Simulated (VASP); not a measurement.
Crystal: TiH5.

```
Ti H
1.0
     3.12025    0.00000    0.00000
    -1.56013    2.70222    0.00000
     0.00000    0.00000    7.02277
Ti H
1 5
Direct
  0.00000 0.00000 0.50000
  0.50000 0.00000 0.00000
  0.00000 0.50000 0.00000
  0.50000 0.50000 0.00000
  0.00000 0.00000 0.17362
  0.00000 0.00000 0.82638
```

The cell was generated, and may not be a known phase.

- Program: VASP 6.6.1
- Task: relaxation of cell and atoms
- Functional: PBE
- Potentials or basis: VASP PAW PBE potentials, release 64 (Ti_sv, H)
- Cutoff: 500 eV
- k mesh: 6 × 6 × 3
- Occupations: gaussian, width 0.2 eV
- Spin: no spin polarisation

At the start: pressure -16.5 GPa; volume 9.87 Å³/atom.

Problem. How do energy, volume and symmetry change on relaxing?

Solution. Over 12 steps the energy falls by 383.3 meV/atom and the volume is 7.36 Å³/atom (-25.4 %); space group P6/mmm (No. 191, to 0.1 Å) before and after.

The path:
```csv
step,energy change (eV),largest force (eV/Å),pressure (GPa),volume (Å³)
1,0.0000,1.4380,-16.47,59.21
2,-0.9897,1.3461,-13.89,50.94
3,-1.8155,0.7426,-3.83,40.88
4,-1.8583,0.2065,4.69,36.99
5,-1.8717,0.4077,1.50,38.24
6,-1.9911,0.4696,2.08,38.03
7,-2.0956,0.5882,5.72,37.29
8,-2.1804,0.4372,4.42,38.61
9,-2.2822,0.1535,3.11,42.09
10,-2.2829,0.2441,3.06,42.57
11,-2.2988,0.1271,-0.48,44.58
12,-2.3000,0.0536,0.22,44.15
```

Final structure:
```
Ti H
1.0
     2.60496    0.00000    0.00000
    -1.30248    2.25596    0.00000
     0.00000    0.00000    7.51237
Ti H
1 5
Direct
  0.00000 0.00000 0.50000
  0.50000 0.00000 0.00000
  0.00000 0.50000 0.00000
  0.50000 0.50000 0.00000
  0.00000 0.00000 0.26035
  0.00000 0.00000 0.73965
```

Caveat: the k points lie up to 0.46 Å⁻¹ apart in the final cell, too coarse for converged energies and pressures of a metal; the volume moved by over 15 % at a fixed basis, so the end points are rough; an odd number of electrons without spin polarisation forces a metal; a magnetic or distorted state may lie lower; the relaxation stopped at a loose force limit of 0.08 eV/Å, so its end isn't a converged minimum.

The PBE cell relaxation behind this (6 atoms in its input) took 2.5 min of wall time on one MPI rank of Intel Xeon (Emerald Rapids). Command: `mpirun -np 1 vasp_std > vasp.out`. The host was shared with other jobs, which can slow a run.
